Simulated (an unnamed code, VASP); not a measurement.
# One calculation of Si4O7, two programs

```
CELL_PARAMETERS angstrom
5.02807 0.00000 0.00000
0.00000 5.02807 0.00000
0.00000 0.00000 7.00887
ATOMIC_POSITIONS crystal
Si 0.29807 0.29807 0.00000
Si 0.20193 0.79807 0.25000
Si 0.70193 0.70193 0.50000
Si 0.79807 0.20193 0.75000
O 0.39805 0.73956 0.42838
O 0.76044 0.89805 0.67838
O 0.60195 0.26044 0.92838
O 0.73956 0.39805 0.57162
O 0.89805 0.76044 0.32162
O 0.25448 0.61483 0.10207
O 0.10195 0.23956 0.82162
```

Change from the starting cell: O vacancy; atom 10 moved 0.000 of the way to it and +0.225 Å across, host rigid.

Alike in both runs: task single point; functional PBEsol; k mesh 4 × 4 × 4; occupations gaussian, width 0.05 eV; no spin polarisation.

|  | VASP | unnamed code |
| --- | --- | --- |
| version | VASP 6.6.1 | unnamed code |
| potentials or method | VASP PAW PBE potentials, release 64 (Si, O) | scalar-relativistic, plane waves, PAW |
| plane-wave cutoff (eV) | 520 | 420 |
| valence electrons in the cell | 58 | 58 |

|  | VASP | unnamed code | unnamed code less VASP |
| --- | --- | --- | --- |
| gap on the k mesh at the Fermi level (eV) | 2.45 | 2.45 | +0.001 |
| least direct gap on the mesh (eV) | 2.51 | 2.51 | +0.001 |
| pressure (GPa) | 3.4 | 3.1 | -0.32 |
| traceless stress, the component that is largest in VASP (GPa) | 8.69 | 8.62 | -0.068 |
| rms of the force components (eV/Å) | 3.256 | 3.236 | -0.0193 |

VASP's potentials were made for PBE, not for PBEsol, and the unnamed code warns of the same on its side. Atom by atom the forces differ by 0.032 eV/Å (rms over components).

Time and hardware:

- unnamed code: 12 s of wall time on 4 threads of an Arm Neoverse V1, started by `dft run input.yaml --threads 4 --pin off --max-ram 8192MiB --backend cpu --events-out ev --progress --plain --runs-dir out`.

Each time is that of a single run on a shared host, so it is rough. A time includes anything else that the run computed. The unnamed code was a development build. These times show the scale of the cost.
